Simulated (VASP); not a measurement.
Input of a VASP 6.6.1 run:

INCAR

```
  PREC = Accurate
  ENCUT = 520
  EDIFF = 1E-6
  ISMEAR = 1
  SIGMA = 0.05
  LREAL = False
  LASPH = True
  NELM = 120
  ALGO = Normal
  ISIF = 2
  LWAVE = False
  LCHARG = False
  GGA = PS
  NBANDS = 44
  NELECT = 64.0
  GGA_COMPAT = False
```

The input KPOINTS:

```
Automatic mesh
0
Gamma
  2 2 2
  0.5 0.5 0.5
```

Contents of POSCAR:

```
Si4IO7
1.0
    4.1943470000      0.0000000000      0.0000000000
    0.0000000000      4.1943470000      0.0000000000
    0.0000000000      0.0000000000      5.3570950000
Si O I
4 7 1
Direct
    0.0325390000      0.0209850000      0.0226120000
    0.0049170000      0.9794260000      0.5013140000
    0.4931250000      0.5670710000      0.2613030000
    0.5460430000      0.4672210000      0.7222480000
    0.3232750000      0.3353670000      0.0112820000
    0.7330670000      0.7193350000      0.9912760000
    0.6580870000      0.6875790000      0.5178700000
    0.1570190000      0.8473840000      0.2637600000
    0.1645850000      0.7904320000      0.7435760000
    0.7911070000      0.1404980000      0.2303680000
    0.7936420000      0.1740060000      0.7641410000
    0.3184210000      0.2828260000      0.4929170000
```

Potentials or basis: VASP PAW PBE potentials, release 64 (Si, O, I).

Launch:

```bash
$ cat potpaw_PBE.64/Si/POTCAR potpaw_PBE.64/O/POTCAR potpaw_PBE.64/I/POTCAR > POTCAR
$ mpirun -np 1 vasp_std > vasp.out
```

(1) Estimate the largest force.

Results:

(1) 41.860 eV/Å.

Caveat: the k points lie up to 0.75 Å⁻¹ apart; the cell carries a net charge on a neutralising background, which shifts energy and pressure; atoms lie so close that the PAW spheres overlap strongly, which falsifies energies and pressures; the PAW data sets were made with another functional, which shifts forces and pressure a little.

Run time: the PBEsol single point behind this (12 atoms in its input) took 24 s of wall time on one MPI rank of Intel Xeon 8481C. The host was shared with other jobs, which can slow a run.
